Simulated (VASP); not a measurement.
Input of a VASP 6.6.1 run:

POSCAR

```
Ag
1.0
    0.0000000000      2.1043930000      2.0124535000
    2.1043930000      0.0000000000      2.0124535000
    2.1043930000      2.1043930000      0.0000000000
Ag
1
Direct
    0.0000000000      0.0000000000      0.0000000000
```

File INCAR.step1:

```
SYSTEM = Ag
ALGO = Normal
EDIFF = 1E-4
ENCUT = 520
GGA = PE
ISMEAR = 0
LASPH = .TRUE.
LCHARG = .FALSE.
LREAL = .FALSE.
LWAVE = .TRUE.
NBANDS = 12
NELM = 100
PREC = Accurate
SIGMA = 0.15
```

The input INCAR.step2:

```
SYSTEM = Ag
ALGO = Normal
EDIFF = 1E-7
ENCUT = 520
ISIF = 2
ISMEAR = 0
ISTART = 1
LASPH = .TRUE.
LCHARG = .TRUE.
LELF = .TRUE.
LMIXTAU = .TRUE.
LREAL = .FALSE.
LVHAR = .TRUE.
LWAVE = .FALSE.
METAGGA = R2SCAN
NBANDS = 12
NELM = 100
PREC = Accurate
SIGMA = 0.15
```

File KPOINTS:

```
k-points
0
G
  20 20 20
  0 0 0
```

Potentials or basis: VASP PAW PBE potentials, release 64 (Ag).

The run is started by

```sh
$ cat potpaw_PBE.64/Ag/POTCAR > POTCAR
$ cp INCAR.step1 INCAR
$ mpirun -np 1 vasp_std > vasp.out
$ cp INCAR.step2 INCAR
$ mpirun -np 1 vasp_std > vasp.out
```

(1) Estimate the band gap on the k mesh.

(2) Predict the pressure.

## Answers

(1) zero (an odd number of electrons rules out a gap without spin polarisation).

(2) -2.8 GPa.

Caveat: the cell differs from its parent crystal (strain +0.030 along x and y, -0.015 along z); the PAW data sets were made with another functional, which shifts forces and pressure a little.

A run of the r2SCAN single point behind this took 2.4 min on one MPI rank of Intel Xeon 6975P-C (Granite Rapids). The host was shared with other jobs.
